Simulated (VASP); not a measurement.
## PbF2: single point with r2SCAN

PbF2:

```
Pb F
1.0
     0.00000    2.94581    2.94581
     3.00119    0.00000    2.94581
     3.00119    2.94581    0.00000
Pb F
1 2
Direct
  0.00000 0.00000 0.00000
  0.25000 0.25000 0.25000
  0.75000 0.75000 0.75000
```

This cell differs from its parent crystal: uniaxial x strain +1.9%.

| Item | Value |
| --- | --- |
| Program | VASP 6.6.1 |
| Task | single point |
| Functional | r2SCAN |
| Potentials or basis | VASP PAW PBE potentials, release 64 (Pb_d, F) |
| Cutoff | 660 eV |
| k mesh | 8 × 8 × 8 |
| Occupations | gaussian, width 0.01 eV |
| Spin | no spin polarisation |
| Dipole correction | no |
| Further INCAR settings | ALGO = Normal; EDIFF = 1e-06; NBANDS = 21 |

```json
{
 "Pressure": "-0.4 GPa",
 "Band gap on the k mesh": "4.89 eV (least direct gap 5.05 eV)"
}
```

Stress tensor (GPa, compression positive):
```
-1.11  0.00  0.00
 0.00 -0.11  0.00
 0.00  0.00 -0.11
```

Levels at points of the mesh, in eV from the valence-band top:
| k point | band 11 | band 12 | band 13 | band 14 | band 15 | band 16 | band 17 | band 18 |
| --- | --- | --- | --- | --- | --- | --- | --- | --- |
| (0.00, 0.00, 0.00) | -2.64 | -2.24 | -2.11 | -2.11 | 7.26 | 7.26 | 7.35 | 10.67 |
| (0.50, 0.00, 0.00) | -2.82 | -2.34 | -2.32 | -0.08 | 5.36 | 8.21 | 8.24 | 13.43 |
| (0.50, 0.50, 0.00) | -1.80 | -1.71 | -1.71 | -0.20 | 4.89 | 8.35 | 8.50 | 9.06 |
| (0.00, 0.50, 0.50) | -1.79 | -1.72 | -1.72 | -0.09 | 4.96 | 8.44 | 8.44 | 9.06 |

Run time: 4.3 min on 1 thread of Oxide Virtual Turin-like Processor, on a shared host, peak memory 0.23 GiB.

Caveat: the cell differs from its parent crystal (uniaxial x strain +1.9%); the PAW data sets were made with another functional, which shifts forces and pressure a little; spin-orbit coupling is left out, which moves the levels of the heavy elements. A k mesh can miss the band edges.
